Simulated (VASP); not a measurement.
Here is a VASP 6.6.1 calculation.

INCAR

```
PREC = Accurate ; ENCUT = 520
EDIFF = 1E-6 ; ISMEAR = -1
SIGMA = 0.05 ; LREAL = False
LASPH = True ; NELM = 200
ALGO = Normal ; ISIF = 2
LWAVE = False ; LCHARG = False
ISPIN = 2 ; MAGMOM = 2 2 2 2 2 2
LORBIT = 11 ; LMAXMIX = 4
GGA = PE ; NBANDS = 40
GGA_COMPAT = False ; NELMDL = -8
```

Contents of KPOINTS:

```
regular mesh
0
Gamma
  12 12 1
```

Contents of POSCAR:

```
Co
1.0
    2.5190008694      0.0000000000      0.0000000000
   -1.2595004347      2.1815187451      0.0000000000
    0.0000000000      0.0000000000     25.2275000000
Co
6
Direct
    0.6666666667      0.3333333333      0.3032728759
    0.3333333333      0.6666666667      0.3799907931
    0.6666666667      0.3333333333      0.4608664010
    0.3333333333      0.6666666667      0.5391335990
    0.6666666667      0.3333333333      0.6200092069
    0.3333333333      0.6666666667      0.6967271241
```

Potentials or basis: VASP PAW PBE potentials, release 64 (Co).

Command:

```bash
$ cat potpaw_PBE.64/Co/POTCAR > POTCAR
$ mpirun -np 1 vasp_std > vasp.out
```

Question: What does it give for the band gap on the k mesh?

Answer: Zero (filled and empty bands overlap).

Question: Estimate the net moment.

Answer: 10.04 μB per cell.

Question: Estimate the site moments.

Answer: Co +1.74, +1.69, +1.65 (each value once) μB.

Question: Estimate the largest force.

Answer: 0.025 eV/Å.

Forces on the atoms (eV/Å):
```
Co   0.000  0.000  0.025
Co   0.000  0.000  0.000
Co   0.000  0.000 -0.002
Co   0.000  0.000  0.002
Co   0.000  0.000  0.000
Co   0.000  0.000 -0.025
```

Caveat: there is no dipole correction, which matters where the two faces differ.

Time and hardware: the PBE single point behind this (6 atoms in its input) took 11 min on one MPI rank of virtual AMD Turin. The host was shared with other jobs.
